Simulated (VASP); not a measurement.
# Ti (P6/mmm) in VASP: single point with PBEsol

Aim: the single point of Ti with PBEsol.

All numbers are computed with VASP 6.6.1; they aren't measurements. Logs are shortened: lines on timing, memory, paths and dates and some standing lists are left out, and cuts for length are marked.

## (1) The cell of the first run

Symmetry: P6/mmm, No. 191, hexagonal system. Conventional cell: a = 4.683 Å, b = 4.683 Å, c = 2.374 Å, α = 90.00°, β = 90.00°, γ = 120.00°. Within 3.1 Å of Ti (site symmetry -6m2) lie 5 Ti at 2.37 to 2.70 Å.

This isn't the form of Ti at room conditions, which is hcp.

## (2) Single point, PBEsol

INCAR

```
ALGO     = Fast           # electronic algorithm
EDIFF    = 1E-6           # SCF threshold, eV
ENCUT    = 520            # plane-wave cutoff, eV
GGA      = PS             # functional
ISIF     = 2              # what is computed and relaxed
ISMEAR   = 0              # smearing method
LASPH    = T              # aspherical terms in the spheres
LCHARG   = F              # write CHGCAR
LREAL    = F              # projectors in reciprocal space
LWAVE    = F              # write WAVECAR
NBANDS   = 32             # bands
NELM     = 80             # most SCF steps
PREC     = Accurate       # precision mode
SIGMA    = 0.1            # smearing width, eV
```

KPOINTS

```
k-points
0
Gamma
  12 12 10
```

POSCAR

```
Ti
1.0
    4.6825459829      0.0000000000      0.0000000000
   -2.3412729915      4.0552037756      0.0000000000
    0.0000000000      0.0000000000      4.7473461125
Ti
4
Direct
    0.6666666667      0.3333333333      0.0000074977
    0.3333333333      0.6666666667      0.5000074977
    0.6666666667      0.3333333333      0.4999925023
    0.3333333333      0.6666666667      0.9999925023
```

Potentials or basis: VASP PAW PBE potentials, release 64 (Ti_sv).

Run with:

```
cat potpaw_PBE.64/Ti_sv/POTCAR > POTCAR
mpirun -np 1 vasp_std > vasp.out
```

OUTCAR:

```text
EDIFF = 1E-6
   ENCUT = 520
   GGA = PS
   ISIF = 2
   ISMEAR = 0
   LASPH = T
   LREAL = F
   NELM = 80
   PREC = Accurate

 ion  position               nearest neighbor table
   1  0.667  0.333  0.000-   3 2.37   3 2.37   4 2.70   4 2.70   4 2.70
   2  0.333  0.667  0.500-   4 2.37   4 2.37   3 2.70   3 2.70   3 2.70
   3  0.667  0.333  0.500-   1 2.37   1 2.37   2 2.70   2 2.70   2 2.70
   4  0.333  0.667  1.000-   2 2.37   2 2.37   1 2.70   1 2.70   1 2.70

  LATTYP: Found a hexagonal cell.
 ALAT       =     4.6825459829
 C/A-ratio  =     1.0138386531

  Lattice vectors:

 A1 = (   4.6825459829,   0.0000000000,   0.0000000000)
 A2 = (  -2.3412729915,   4.0552037756,   0.0000000000)
 A3 = (   0.0000000000,   0.0000000000,   4.7473461125)

Analysis of symmetry for initial positions (statically):
=====================================================================
 Subroutine PRICEL returns:
 Original cell was already a primitive cell.

 Routine SETGRP: Setting up the symmetry group for a
 hexagonal supercell.

 Subroutine GETGRP returns: Found 24 space group operations
 (whereof 12 operations were pure point group operations)
 out of a pool of 24 trial point group operations.

The static configuration has the point symmetry D_3d.
 The point group associated with its full space group is D_6h.

Analysis of symmetry for dynamics (positions and initial velocities):
=====================================================================
 Subroutine PRICEL returns:
 Original cell was already a primitive cell.

 Routine SETGRP: Setting up the symmetry group for a
 hexagonal supercell.

 Subroutine GETGRP returns: Found 24 space group operations
 (whereof 12 operations were pure point group operations)
 out of a pool of 24 trial point group operations.

The dynamic configuration has the point symmetry D_3d.
 The point group associated with its full space group is D_6h.

 Subroutine INISYM returns: Found 24 space group operations
 (whereof 12 operations are pure point group operations),
 and found     1 'primitive' translations

----------------------------------------------------------------------------------------

                                     Primitive cell

  volume of cell :      90.1458

  direct lattice vectors                    reciprocal lattice vectors
     4.682545983  0.000000000  0.000000000     0.213559035  0.123298366  0.000000000
    -2.341272991  4.055203776  0.000000000     0.000000000  0.246596732  0.000000000
     0.000000000  0.000000000  4.747346112     0.000000000  0.000000000  0.210644005

  length of vectors
     4.682545983  4.682545983  4.747346112     0.246596732  0.246596732  0.210644005

  position of ions in fractional coordinates (direct lattice)
     0.666666667  0.333333333  0.000007498
     0.333333333  0.666666667  0.500007498
     0.666666667  0.333333333  0.499992502
     0.333333333  0.666666667  0.999992502

  ion indices of the primitive-cell ions
   primitive index   ion index
                 1           1
                 2           2
                 3           3
                 4           4

----------------------------------------------------------------------------------------

 KPOINTS: k-points

Automatic generation of k-mesh.
 Grid dimensions read from file:
 generate k-points for:   12   12   10

 Generating k-lattice:

  Cartesian coordinates                     Fractional coordinates (reciprocal lattice)
     0.017796586  0.010274864  0.000000000     0.083333333 -0.000000000  0.000000000
     0.000000000  0.020549728  0.000000000     0.000000000  0.083333333  0.000000000
     0.000000000  0.000000000  0.021064401     0.000000000  0.000000000  0.100000000

  Length of vectors
     0.020549728  0.020549728  0.021064401

  Shift w.r.t. Gamma in fractional coordinates (k-lattice)
     0.000000000  0.000000000  0.000000000

 Subroutine IBZKPT returns following result:
 ===========================================

 Found    114 irreducible k-points:

 Following reciprocal coordinates:
            Coordinates               Weight
  0.000000  0.000000  0.000000      1.000000
  0.083333  0.000000  0.000000      6.000000
  0.166667  0.000000  0.000000      6.000000
  0.250000 -0.000000  0.000000      6.000000
  0.333333 -0.000000  0.000000      6.000000
  0.416667  0.000000  0.000000      6.000000
[... 16 lines left out ...]
  0.250000 -0.000000  0.100000     12.000000
  0.333333 -0.000000  0.100000     12.000000
 [... further k-points ...]
   k-points           NKPTS =    114   k-points in BZ     NKDIM =    114   number of bands    NBANDS=     32
   number of dos      NEDOS =    301   number of ions     NIONS =      4
   total plane-waves  NPLWV =  46656
   dimension x,y,z NGX =    36 NGY =   36 NGZ =   36
   dimension x,y,z NGXF=    72 NGYF=   72 NGZF=   72
   ions per type =               4
   NGX,Y,Z   is equivalent  to a cutoff of  12.78, 12.78, 12.61 a.u.
   NGXF,Y,Z  is equivalent  to a cutoff of  25.56, 25.56, 25.21 a.u.
 SYSTEM =  unknown system
   PREC   = accura    normal or accurate (medium, high low for compatibility)
   ISTART =      0    job   : 0-new  1-cont  2-samecut
   ICHARG =      2    charge: 1-file 2-atom 10-const
   ISPIN  =      1    spin polarized calculation?
   LNONCOLLINEAR =      F non collinear calculations
   LSORBIT =      F    spin-orbit coupling
   LASPH  =      T    aspherical Exc in radial PAW
   ENCUT  =  520.0 eV  38.22 Ry    6.18 a.u.   8.71  8.71  8.83*2*pi/ulx,y,z
   NELM   =     80;   NELMIN=  2; NELMDL= -5     # of ELM steps
   EDIFF  = 0.1E-05   stopping-criterion for ELM
   LREAL  =      F    real-space projection
   EDIFFG = 0.1E-04   stopping-criterion for IOM
   NSW    =      0    number of steps for IOM
   IBRION =     -1    ionic relax: 0-MD 1-quasi-New 2-CG
   NFREE  =      0    steps in history (QN), initial steepest desc. (CG)
   ISIF   =      2    stress and relaxation
   ISYM   =      2    0-nonsym 1-usesym 2-fastsym
   POTIM  = 0.5000    time-step for ionic-motion
   TEBEG  =    0.0;   TEEND  =   0.0 temperature during run
   PSTRESS=    0.0 pullay stress
   NELECT =      48.0000    total number of electrons
   NUPDOWN=      -1.0000    fix difference up-down
   EMIN   =  10.00;   EMAX   =-10.00  energy-range for DOS
   EFERMI =   0.00;   METHOD = LEGACY
   ISMEAR =     0;   SIGMA  =   0.10  broadening in eV -4-tet -1-fermi 0-gaus
   EFERMI_NEDOS =   21; number of points for ismear=-14 and -15
   IALGO  =     68    algorithm
   IMIX   =      4    mixing-type and parameters
     AMIX     =   0.40;   BMIX     =  1.00
     AMIX_MAG =   1.60;   BMIX_MAG =  1.00
  volume/ion in A,a.u.               =      22.54       152.08
  Fermi-wavevector in a.u.,A,eV,Ry     =   1.326906  2.507488 23.955486  1.760679
  Thomas-Fermi vector in A             =   2.456258
   LORBIT       =      0    0 simple, 1 ext, 2 COOP (PROOUT), +10 PAW based schemes
   GGA     = PS    functional components
   LHFCALC =     F    Hartree Fock is set to
   AEXX    =    0.0000 exact exchange contribution
   IVDW    =     0    specifies the selected vdW correction
   LEPSILON=     F    determine dielectric tensor
   LRPA    =     F    only Hartree local field effects (RPA)
 non-spin polarized calculation
 RMM-DIIS sequential band-by-band and
 Gauss-broadening in eV      SIGMA  =   0.10
  energy-cutoff  :      520.00
  volume of cell :       90.15
 maximum number of plane-waves:      2449
 NGX is ok and might be reduce to    36
   NGX = 17   NGY = 17   NGZ = 17

 number of electron      47.9999997 magnetization

 Free energy of the ion-electron system (eV)
  ---------------------------------------------------
  ext. energy  EPLUGINS =         0.00000000
  ---------------------------------------------------
  free energy    TOTEN  =       -27.43506189 eV

  energy without entropy =      -27.40846960  energy(sigma->0) =      -27.42176575

 E-fermi :   5.0707     XC(G=0): -10.0743

 val. band max:        5.0614025107   @ k =   0.0000   0.0000   0.0000
 cond. band min:       5.0740697928   @ k =   0.1667   0.0833   0.3000
 fundamental gap:      0.0126672821
 Fermi energy:         5.0706917179

 k-point     1 :       0.0000    0.0000    0.0000
  band No.  band energies     occupation
      1     -51.2988      2.00000
      2     -51.1516      2.00000
      3     -50.9432      2.00000
      4     -50.8089      2.00000
      5     -28.4398      2.00000
      6     -28.2763      2.00000
[... 24 lines left out ...]
     31       7.0647      0.00000
     32       7.0936      0.00000

 k-point     2 :       0.0833    0.0000    0.0000
  band No.  band energies     occupation
      1     -51.2966      2.00000
      2     -51.1538      2.00000
      3     -50.9412      2.00000
      4     -50.8109      2.00000
      5     -28.4373      2.00000
      6     -28.2788      2.00000
[... 24 lines left out ...]
     31       7.2422      0.00000
     32       7.3495      0.00000

 k-point     3 :       0.1667    0.0000    0.0000
  band No.  band energies     occupation
      1     -51.2902      2.00000
      2     -51.1604      2.00000
      3     -50.9354      2.00000
      4     -50.8169      2.00000
      5     -28.4301      2.00000
      6     -28.2860      2.00000
[... 24 lines left out ...]
     31       7.4477      0.00000
     32       7.9295      0.00000

 k-point     4 :       0.2500   -0.0000    0.0000
  band No.  band energies     occupation
      1     -51.2802      2.00000
      2     -51.1705      2.00000
      3     -50.9263      2.00000
      4     -50.8261      2.00000
      5     -28.4190      2.00000
      6     -28.2972      2.00000
[... 654 lines left out ...]
     31       7.4274      0.00000
     32       7.9141      0.00000

 k-point    23 :       0.2500   -0.0000    0.1000
  band No.  band energies     occupation
      1     -51.2719      2.00000
      2     -51.1624      2.00000
      3     -50.9353      2.00000
      4     -50.8349      2.00000
      5     -28.3754      2.00000
      6     -28.2549      2.00000
[... 24 lines left out ...]
     31       7.6623      0.00000
     32       8.5448      0.00000

 k-point    24 :       0.3333   -0.0000    0.1000
  band No.  band energies     occupation
      1     -51.2597      2.00000
      2     -51.1748      2.00000
      3     -50.9241      2.00000
      4     -50.8463      2.00000
      5     -28.3618      2.00000
      6     -28.2685      2.00000
[... 24 lines left out ...]
     31       7.9143      0.00000
     32       8.1608      0.00000

 [... further k-points ...]

------------------------ aborting loop because EDIFF is reached ----------------------------------------

  FORCE on cell =-STRESS in cart. coord.  units (eV):
  Direction    XX          YY          ZZ          XY          YZ          ZX
  --------------------------------------------------------------------------------------
  -------------------------------------------------------------------------------------
  Total       -0.1777278     -0.1777278      0.0088621      0.0000000      0.0000000     -0.0000000
  in kB       -3.1587875     -3.1587875      0.1575078      0.0000000      0.0000000     -0.0000000
  external PRESSURE =      -2.0533557 kB  Pullay stress =       0.0000000 kB

 VOLUME and BASIS-vectors are now :
 -----------------------------------------------------------------------------
  energy-cutoff  :      520.00
  volume of cell :       90.15
      direct lattice vectors                 reciprocal lattice vectors
     4.682545983  0.000000000  0.000000000     0.213559035  0.123298366  0.000000000
    -2.341272991  4.055203776  0.000000000     0.000000000  0.246596732  0.000000000
     0.000000000  0.000000000  4.747346112     0.000000000  0.000000000  0.210644005

 POSITION                                       TOTAL-FORCE (eV/Angst)
 -----------------------------------------------------------------------------------
      2.34127      1.35173      0.00004         0.000000     -0.000000     -0.000748
     -0.00000      2.70347      2.37371        -0.000000      0.000000     -0.000748
      2.34127      1.35173      2.37364         0.000000     -0.000000      0.000748
     -0.00000      2.70347      4.74731        -0.000000      0.000000      0.000748
 -----------------------------------------------------------------------------------
    total drift:                                0.000000     -0.000000      0.000000

  FREE ENERGIE OF THE ION-ELECTRON SYSTEM (eV)
  ---------------------------------------------------
  free  energy   TOTEN  =       -27.4350618937 eV

  energy  without entropy=      -27.4084695990  energy(sigma->0) =      -27.42176575
```

Run time: 8.1 min. Hardware: 1 thread of Intel Xeon 6975P-C (Granite Rapids), shared host; peak memory 0.36 GiB.

What came out:

- Free energy: -27.4351 eV
- Pressure: -0.2 GPa
- Band gap on the k mesh: zero (bands 24 and 25 overlap by 0.92 eV)

Caveat: the PAW data sets were made with another functional, which shifts forces and pressure a little.
